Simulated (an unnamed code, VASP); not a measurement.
# Ti6H: VASP beside the unnamed code

The input INCAR:

```
SYSTEM = Ti6H
  PREC = Accurate
  ENCUT = 520
  EDIFF = 1E-6
  ISMEAR = 0
  SIGMA = 0.1
  LREAL = .False.
  LASPH = .True.
  NELM = 100
  ALGO = Normal
  ISIF = 2
  LWAVE = .False.
  LCHARG = .False.
  LDIPOL = .True.
  IDIPOL = 3
  DIPOL = 0.5 0.5 0.333
  GGA = PE
  NBANDS = 46
```

The input KPOINTS:

```
regular mesh
0
Gamma
  9 6 1
  0 0 0
```

POSCAR

```
Ti6H
1.0
    2.8321726458      0.0000000000      0.0000000000
    0.0000000000      4.5795363026      0.0000000000
    0.0000000000      0.0000000000     23.5510893874
Ti H
6 1
Direct
    0.5000000000      0.0000000000      0.1698435233
    0.0000000000      0.5000000000      0.2259767339
    0.5000000000      0.0000000000      0.2821099444
    0.5000000000      0.5000000000      0.3394934593
    0.0000000000      0.0000000000      0.3940191404
    0.5000000000      0.5000000000      0.4480085492
    1.0000000000      1.0000000000      0.4722112512
```

Input for the unnamed code:

```yaml
crystal:
  lattice:
    - [2.8321726458, 0.0, 0.0]
    - [0.0, 4.5795363026, 0.0]
    - [0.0, 0.0, 23.5510893874]
  atoms:
    - { symbol: Ti, position: [0.5, 0.0, 0.1698435233] }
    - { symbol: Ti, position: [0.0, 0.5, 0.2259767339] }
    - { symbol: Ti, position: [0.5, 0.0, 0.2821099444] }
    - { symbol: Ti, position: [0.5, 0.5, 0.3394934593] }
    - { symbol: Ti, position: [0.0, 0.0, 0.3940191404] }
    - { symbol: Ti, position: [0.5, 0.5, 0.4480085492] }
    - { symbol: H, position: [1.0, 1.0, 0.4722112512] }
basis:
  ecutwfc: 420
kpoints:
  mp_grid: { grid: [9, 6, 1] }
hamiltonian:
  xc: pbe
scf:
  occupations: { method: gaussian, width: 0.1 }
output:
  forces: true
  eigenvalues: true
efield:
  axis: 3
  dipole_correction: true
  ramp_width: 0.04
```

Alike in both runs: task single point; functional PBE; k mesh 9 × 6 × 1; occupations gaussian, width 0.1 eV; no spin polarisation.

|  | VASP | unnamed code |
| --- | --- | --- |
| version | VASP 6.6.1 | unnamed code |
| potentials or method | VASP PAW PBE potentials, release 64 (Ti_sv, H) | scalar-relativistic, plane waves, PAW |
| plane-wave cutoff (eV) | 520 | 420 |
| valence electrons in the cell | 73 | 73 |

The unnamed code gave:

```
gap on the k mesh at the Fermi level (eV) : none
rms of the force components (eV/Å)        : 0.206
```

Task: Which values does VASP return?

Result: gap on the k mesh at the Fermi level (eV): none; rms of the force components (eV/Å): 0.208.

Atom by atom the forces differ by 0.004 eV/Å (rms over components). A gap of «none» marks a metal or a gap that the smearing closes. With one functional, cell and mesh, what is left measures potentials, basis and numerics.

Time and hardware:

|  | VASP | unnamed code |
| --- | --- | --- |
| wall time | not given | 20 s |
| run on | 1 core | 1 thread |
| processor | Intel Xeon Platinum 8488C (Sapphire Rapids) | Arm Neoverse V2 |
| launch command | `mpirun -np 1 vasp_std > vasp.out` | `dft run input.yaml --threads 1 --pin off --max-ram 3072MiB --backend cpu --events-out ev --progress --plain --runs-dir out` |

Each time is that of a single run on a host shared with other jobs, which can slow it. A run may also have computed things that aren't shown. The unnamed code was a development build.
